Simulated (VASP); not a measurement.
# Ta (I4mm) in VASP: notebook, part 2 of 2

VASP 6.6.1.

## (3) Single point, PBEsol (atom 1 (Ta) moved +0.113 Å along Cartesian [0 0 1])

INCAR

```
  PREC = Accurate
  ENCUT = 520
  EDIFF = 1E-6
  ISMEAR = 0
  SIGMA = 0.15
  LREAL = F
  LASPH = T
  NELM = 100
  ALGO = Fast
  ISIF = 2
  LWAVE = F
  LCHARG = T
  GGA = PS
  LELF = T
  LVHAR = T
  NBANDS = 54
```

KPOINTS

```
regular mesh
0
Gamma
  10 10 10
```

POSCAR

```
Ta
1.0
   -3.3025600000     -3.3025600000      3.3025600000
   -3.3025600000      3.3025600000     -3.3025600000
    3.3025600000     -3.3025600000     -3.3025600000
Ta
8
Direct
    0.5000000000      0.4829677583      0.4829677583
    0.0000000000      0.5000000000      0.5000000000
    0.5000000000      0.0000000000      0.5000000000
    0.0000000000      0.0000000000      0.5000000000
    0.5000000000      0.5000000000      0.0000000000
    0.0000000000      0.5000000000      0.0000000000
    0.5000000000      0.0000000000      0.0000000000
    0.0000000000      0.0000000000      0.0000000000
```

Potentials or basis: VASP PAW PBE potentials, release 64 (Ta_pv).

Run with:

```
> cat potpaw_PBE.64/Ta_pv/POTCAR > POTCAR
> mpirun -np 1 vasp_std > vasp.out
```

OUTCAR:

```text
PREC = Accurate
   ENCUT = 520
   EDIFF = 1E-6
   ISMEAR = 0
   LREAL = F
   LASPH = T
   NELM = 100
   ISIF = 2
   GGA = PS

 ion  position               nearest neighbor table
   1  0.500  0.483  0.483-   2 2.80   3 2.80   5 2.80   8 2.80   3 2.93   5 2.93   2 2.93   8 2.93
                             7 3.19   4 3.30   4 3.30   6 3.30   6 3.30   7 3.42
   2  0.000  0.500  0.500-   1 2.80   6 2.86   7 2.86   6 2.86   4 2.86   4 2.86   7 2.86   1 2.93
                             5 3.30   8 3.30   8 3.30   5 3.30   3 3.30   3 3.30
   3  0.500  0.000  0.500-   1 2.80   4 2.86   6 2.86   7 2.86   7 2.86   4 2.86   6 2.86   1 2.93
                             5 3.30   5 3.30   8 3.30   8 3.30   2 3.30   2 3.30
   4  0.000  0.000  0.500-   2 2.86   3 2.86   5 2.86   8 2.86   8 2.86   2 2.86   3 2.86   5 2.86
                             6 3.30   7 3.30   7 3.30   6 3.30   1 3.30   1 3.30
   5  0.500  0.500  0.000-   1 2.80   4 2.86   6 2.86   7 2.86   7 2.86   6 2.86   4 2.86   1 2.93
                             2 3.30   3 3.30   8 3.30   2 3.30   8 3.30   3 3.30
   6  0.000  0.500  0.000-   2 2.86   3 2.86   5 2.86   8 2.86   2 2.86   8 2.86   5 2.86   3 2.86
                             4 3.30   7 3.30   7 3.30   4 3.30   1 3.30   1 3.30
   7  0.500  0.000  0.000-   2 2.86   3 2.86   5 2.86   8 2.86   3 2.86   5 2.86   8 2.86   2 2.86
                             1 3.19   6 3.30   4 3.30   6 3.30   4 3.30   1 3.42
   8  0.000  0.000  0.000-   1 2.80   4 2.86   6 2.86   7 2.86   4 2.86   6 2.86   7 2.86   1 2.93
                             3 3.30   2 3.30   2 3.30   3 3.30   5 3.30   5 3.30

  LATTYP: Found a body centered cubic cell.
 ALAT       =     6.6051200000

  Lattice vectors:

 A1 = (  -3.3025600000,  -3.3025600000,   3.3025600000)
 A2 = (  -3.3025600000,   3.3025600000,  -3.3025600000)
 A3 = (   3.3025600000,  -3.3025600000,  -3.3025600000)

Analysis of symmetry for initial positions (statically):
=====================================================================
 Subroutine PRICEL returns:
 Original cell was already a primitive cell.

 Routine SETGRP: Setting up the symmetry group for a
 body centered cubic supercell.

 Subroutine GETGRP returns: Found  8 space group operations
 (whereof  2 operations were pure point group operations)
 out of a pool of 48 trial point group operations.

[... 159 lines left out ...]
 non-spin polarized calculation
 RMM-DIIS sequential band-by-band and
 Gauss-broadening in eV      SIGMA  =   0.15
  energy-cutoff  :      520.00
  volume of cell :      144.08
 maximum number of plane-waves:      3925
 NGX is ok and might be reduce to    48

 number of electron      88.0000014 magnetization

 Free energy of the ion-electron system (eV)
  ---------------------------------------------------
  ext. energy  EPLUGINS =         0.00000000
  ---------------------------------------------------
  free energy    TOTEN  =      -100.37805629 eV

  energy without entropy =     -100.26340567  energy(sigma->0) =     -100.32073098

 E-fermi :   5.3175     XC(G=0): -12.7277

 val. band max:        5.3156812748   @ k =  -0.3000   0.4000   0.2000
 cond. band min:       5.3191652049   @ k =   0.5000   0.5000   0.2000
 fundamental gap:      0.0034839301
 Fermi energy:         5.3175332506

 k-point     1 :       0.0000    0.0000    0.0000
  band No.  band energies     occupation
      1     -28.8991      2.00000
      2     -28.8939      2.00000
      3     -28.8939      2.00000
      4     -28.8850      2.00000
      5     -28.8850      2.00000
      6     -28.8809      2.00000
[... 1357 lines left out ...]
     53       8.8137      0.00000
     54       8.9003      0.00000

 [... further k-points ...]

------------------------ aborting loop because EDIFF is reached ----------------------------------------

  FORCE on cell =-STRESS in cart. coord.  units (eV):
  Direction    XX          YY          ZZ          XY          YZ          ZX
  --------------------------------------------------------------------------------------
  -------------------------------------------------------------------------------------
  Total       -3.0320278     -3.0320278     -3.1215689      0.0000000     -0.0000000      0.0000000
  in kB      -33.7156569    -33.7156569    -34.7113389      0.0000000     -0.0000000      0.0000000
  external PRESSURE =     -34.0475509 kB  Pullay stress =       0.0000000 kB

 VOLUME and BASIS-vectors are now :
 -----------------------------------------------------------------------------
  energy-cutoff  :      520.00
  volume of cell :      144.08
      direct lattice vectors                 reciprocal lattice vectors
    -3.302560000 -3.302560000  3.302560000    -0.151397704 -0.151397704  0.000000000
    -3.302560000  3.302560000 -3.302560000    -0.151397704  0.000000000 -0.151397704
     3.302560000 -3.302560000 -3.302560000     0.000000000 -0.151397704 -0.151397704

 POSITION                                       TOTAL-FORCE (eV/Angst)
 -----------------------------------------------------------------------------------
     -1.65128     -1.65128     -1.53878        -0.000000      0.000000     -1.119728
      0.00000      0.00000     -3.30256        -0.092393     -0.092393      0.243540
      0.00000     -3.30256      0.00000         0.092393     -0.092393      0.243540
      1.65128     -1.65128     -1.65128        -0.000000      0.000000      0.144162
     -3.30256      0.00000      0.00000        -0.092393      0.092393      0.243540
     -1.65128      1.65128     -1.65128        -0.000000      0.000000      0.144162
     -1.65128     -1.65128      1.65128        -0.000000      0.000000     -0.142756
      0.00000      0.00000      0.00000         0.092393      0.092393      0.243540
 -----------------------------------------------------------------------------------
    total drift:                               -0.000000     -0.000000      0.000048

  FREE ENERGIE OF THE ION-ELECTRON SYSTEM (eV)
  ---------------------------------------------------
  free  energy   TOTEN  =      -100.3780562860 eV

  energy  without entropy=     -100.2634056684  energy(sigma->0) =     -100.32073098
```

stdout:

```text
POSCAR found type information on POSCAR Ta
 POSCAR found :  1 types and       8 ions
 scaLAPACK will be used
 -----------------------------------------------------------------------------
|                                                                             |
|                                                                             |
|     You enforced a specific xc type in the INCAR file but a different       |
|     I HOPE YOU KNOW WHAT YOU ARE DOING!                                     |
|                                                                             |
 -----------------------------------------------------------------------------

 LDA part: xc-table for (Slater+PW92), standard interpolation
 POSCAR, INCAR and KPOINTS ok, starting setup
 FFT: planning ... GRIDC
 FFT: planning ... GRID_SOFT
 FFT: planning ... GRID
 WAVECAR not read
 entering main loop
WARNING in EDDRMM: call to ZHEGV failed, returncode =   6  3     52
```

It took 27 min on 1 thread of AMD EPYC (Zen 3), shared host; peak memory 0.65 GiB.

What came out:

* Free energy: -100.3781 eV
* Pressure: -3.4 GPa
* Largest force: 1.120 eV/Å
* Band gap on the k mesh: zero (bands 44 and 45 overlap by 2.52 eV)

Forces in eV/Å, atoms in the order of the input:
```
Ta   0.000  0.000 -1.120
Ta  -0.092 -0.092  0.244
Ta   0.092 -0.092  0.244
Ta   0.000  0.000  0.144
Ta  -0.092  0.092  0.244
Ta   0.000  0.000  0.144
Ta   0.000  0.000 -0.143
Ta   0.092  0.092  0.244
```

Caveat: the cell differs from its parent crystal (atom 1 (Ta) moved +0.113 Å along Cartesian [0 0 1]); the cell stands under tension; the PAW data sets were made with another functional, which shifts forces and pressure a little; spin-orbit coupling is left out, which moves the levels of the heavy elements.
